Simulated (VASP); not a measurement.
Cd: relaxation of cell and atoms with PBE

The system is Cd.

```xyz
1
Lattice="0.0000 2.2501 2.2501 2.2501 0.0000 2.2501 2.2501 2.2501 0.0000" Properties=species:S:1:pos:R:3 pbc="T T T"
Cd    0.0000    0.0000    0.0000
```

This isn't the form of Cd at room conditions, which is hcp.

- Program: VASP 6.6.1
- Task: relaxation of cell and atoms
- Functional: PBE
- Potentials or basis: VASP PAW PBE potentials, release 64 (Cd)
- Cutoff: 600 eV
- k mesh: 16 × 16 × 16
- Occupations: gaussian, width 0.1 eV
- Spin: no spin polarisation
- Dipole correction: no
- Further INCAR settings: ALGO = Normal; EDIFF = 1e-06; IBRION = 2; EDIFFG = -0.01; NSW = 80; ISIF = 3

```yaml
Relaxed_volume: 22.96 Å³/atom
Relaxed_cell: a = 3.190 Å, b = 3.190 Å, c = 3.190 Å, α = 60.00°, β = 60.00°, γ = 60.00°
Space_group_after_relaxing_to_0.1_Å: Fm-3m (No. 225)
Energy_gained_by_relaxing: 0.2 meV/atom
Ionic_steps: 2
Pressure_after_relaxing: 0.1 GPa
Band_gap_on_the_k_mesh: zero (bands 6 and 7 overlap by 3.23 eV)
```

The path:
| step | energy change (eV) | largest force (eV/Å) | pressure (GPa) | volume (Å³) |
| --- | --- | --- | --- | --- |
| 1 | 0.0000 | 0.0000 | 0.36 | 22.79 |
| 2 | -0.0002 | 0.0000 | 0.06 | 22.96 |

Final structure:
```yaml
crystal:
  lattice:
    - [0.00000, 2.25574, 2.25574]
    - [2.25574, 0.00000, 2.25574]
    - [2.25574, 2.25574, 0.00000]
  atoms:
    - { symbol: Cd, position: [0.00000, 0.00000, 0.00000] }
```

Levels at points of the mesh, in eV from the Fermi level:
| k point | band 4 | band 5 | band 6 | band 7 | band 8 | band 9 |
| --- | --- | --- | --- | --- | --- | --- |
| (0.00, 0.00, 0.00) | -8.59 | -8.59 | -8.41 | 13.72 | 14.46 | 14.46 |
| (0.50, 0.00, 0.00) | -8.26 | -8.26 | -2.12 | -1.39 | 12.10 | 12.10 |
| (0.50, 0.50, 0.00) | -8.17 | -8.17 | -0.67 | 1.21 | 6.63 | 6.63 |

Run time: 27 s on 1 thread of AMD EPYC 9R45 96-Core Processor (Zen 5), with other jobs on the host, peak memory 0.16 GiB.
